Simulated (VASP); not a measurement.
Set up this calculation in VASP 6.6.1, as the native input.

* Task: single point
* Functional: PBE
* Potentials or basis: VASP PAW PBE potentials, release 64 (Na_pv, Tm_3, I), 4f in core
* Cutoff: 500 eV
* k mesh: 4 × 4 × 2
* Occupations: gaussian, width 0.1 eV
* Spin: no spin polarisation
* Dipole correction: no
* Mended: yes
* Further INCAR settings: ALGO = Normal; EDIFF = 1e-06; NBANDS = 31

The structure of NaTmI4 lies in POSCAR:

```
NaTmI4
1.0
    3.7824702500      0.0000000000      0.0000000000
    0.0000000000      3.7824702500      0.0000000000
    0.0000000000      0.0000000000     14.2535256600
Na Tm I
1 1 4
Direct
    0.0000000000      0.0000000000      0.5000000000
    0.0000000000      0.0000000000      0.0000000000
    0.5000000000      0.5000000000      0.3645260000
    0.5000000000      0.5000000000      0.8643389900
    0.5000000000      0.5000000000      0.1356610100
    0.5000000000      0.5000000000      0.6354740000
```

The cell was built from a structure type or drawn by symmetry, and may not be a known phase.

The input as run:

INCAR

```
SYSTEM = NaTmI4
PREC = Accurate
ENCUT = 500
EDIFF = 1E-6
ISMEAR = 0
SIGMA = 0.1
LREAL = .False.
LASPH = .True.
NELM = 200
ALGO = Normal
ISIF = 2
LWAVE = .False.
LCHARG = .True.
GGA = PE
LELF = .True.
LVHAR = .True.
NBANDS = 31
GGA_COMPAT = .False.
LMAXMIX = 6
```

KPOINTS

```
Automatic mesh
0
Gamma
  4 4 2
  0 0 0
```

Potentials or basis: VASP PAW PBE potentials, release 64 (Na_pv, Tm_3, I), 4f in core.

Run with:

```console
$ cat potpaw_PBE.64/Na_pv/POTCAR potpaw_PBE.64/Tm_3/POTCAR potpaw_PBE.64/I/POTCAR > POTCAR
$ mpirun -np 1 vasp_std > vasp.out
```

It gave:

```
Pressure               : 1.8 GPa
Largest force          : 1.409 eV/Å
Band gap on the k mesh : zero (bands 22 and 23 overlap by 0.24 eV)
```

Caveat: the k points lie up to 0.42 Å⁻¹ apart; spin-orbit coupling is left out, which moves the levels of the heavy elements; the 4f electrons are frozen in the core, so they carry no moment and show no levels; the run has no spin polarisation; forces of over 1 eV/Å act on the atoms, so gaps and moduli don't describe the material at rest.

It took 62 s on 1 thread of Intel(R) Xeon(R) 6975P-C (Granite Rapids), with other jobs on the host, peak memory 0.31 GiB.
